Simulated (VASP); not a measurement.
Crystal: SiC3.

```
CELL_PARAMETERS angstrom
2.78666 1.59911 3.27879
-2.99296 1.65934 3.42392
-0.05099 -3.23945 3.34207
ATOMIC_POSITIONS crystal
Si 0.62373 0.62323 0.62511
Si 0.38426 0.37972 0.38306
C 0.70262 0.14619 0.13741
C 0.84245 0.29251 0.85941
C 0.14345 0.71656 0.13840
C 0.28943 0.85457 0.83998
C 0.15423 0.14169 0.71185
C 0.85983 0.84554 0.30478
```

* Program: VASP 6.6.1
* Task: relaxation of cell and atoms
* Functional: PBE
* Potentials or basis: VASP PAW PBE potentials, release 64 (Si, C)
* Cutoff: 600 eV
* k mesh: 3 × 3 × 3
* Occupations: gaussian, width 0.1 eV
* Spin: no spin polarisation

At the start: pressure -6.1 GPa; volume 11.77 Å³/atom.

**Question.** How do energy, volume and symmetry change on relaxing?

**Answer.** Over 28 steps the energy falls by 70.0 meV/atom and the volume is 11.37 Å³/atom (-3.4 %); space group P1 (No. 1, to 0.1 Å) before, R-3m (No. 166, to 0.1 Å).

Step by step:
```tsv
step	energy change (eV)	largest force (eV/Å)	pressure (GPa)	volume (Å³)
1	0.0000	3.3053	-6.08	94.15
2	1.7028	11.2196	20.93	88.06
3	-0.4418	1.3258	-1.04	91.98
4	-0.2228	3.4516	5.78	90.19
5	-0.5126	0.6763	0.69	91.38
6	-0.5278	0.8058	-0.86	91.76
7	-0.5309	0.4825	-0.43	91.65
8	-0.5460	0.3150	-0.58	91.64
9	-0.5461	0.3464	-0.59	91.64
10	-0.5536	0.1684	0.25	91.33
11	-0.5537	0.1535	0.21	91.35
12	-0.5556	0.1543	-0.21	91.37
13	-0.5556	0.1560	-0.22	91.37
14	-0.5567	0.1492	-0.24	91.28
15	-0.5567	0.1390	-0.23	91.28
16	-0.5578	0.0717	0.09	91.10
17	-0.5581	0.0782	0.31	90.98
18	-0.5589	0.0816	0.01	90.99
19	-0.5589	0.0825	0.00	90.99
20	-0.5592	0.0671	-0.09	91.00
21	-0.5592	0.0640	-0.08	91.00
22	-0.5596	0.0497	0.07	90.96
23	-0.5596	0.0571	0.10	90.95
24	-0.5599	0.0417	-0.01	90.99
25	-0.5599	0.0454	-0.02	90.99
26	-0.5599	0.0633	-0.06	91.00
27	-0.5600	0.0378	-0.05	91.00
28	-0.5600	0.0173	0.03	90.98
```

Final structure:
```yaml
crystal:
  lattice:
    - [2.81361, 1.62397, 3.31270]
    - [-2.81615, 1.62479, 3.31791]
    - [-0.00118, -3.25023, 3.31511]
  atoms:
    - { symbol: Si, position: [0.62385, 0.62389, 0.62385] }
    - { symbol: Si, position: [0.37625, 0.37618, 0.37618] }
    - { symbol: C, position: [0.70880, 0.14637, 0.14595] }
    - { symbol: C, position: [0.85426, 0.29134, 0.85388] }
    - { symbol: C, position: [0.14572, 0.70860, 0.14615] }
    - { symbol: C, position: [0.29110, 0.85361, 0.85398] }
    - { symbol: C, position: [0.14634, 0.14580, 0.70873] }
    - { symbol: C, position: [0.85368, 0.85421, 0.29129] }
```

Caveat: the k points lie up to 0.48 Å⁻¹ apart in the final cell.

Timing: the PBE cell relaxation behind this (8 atoms in its input) took 8.6 min of wall time on one MPI rank of Intel Xeon 6975P-C (Granite Rapids). Command: `mpirun -np 1 vasp_std > vasp.out`. The host was shared with other jobs.
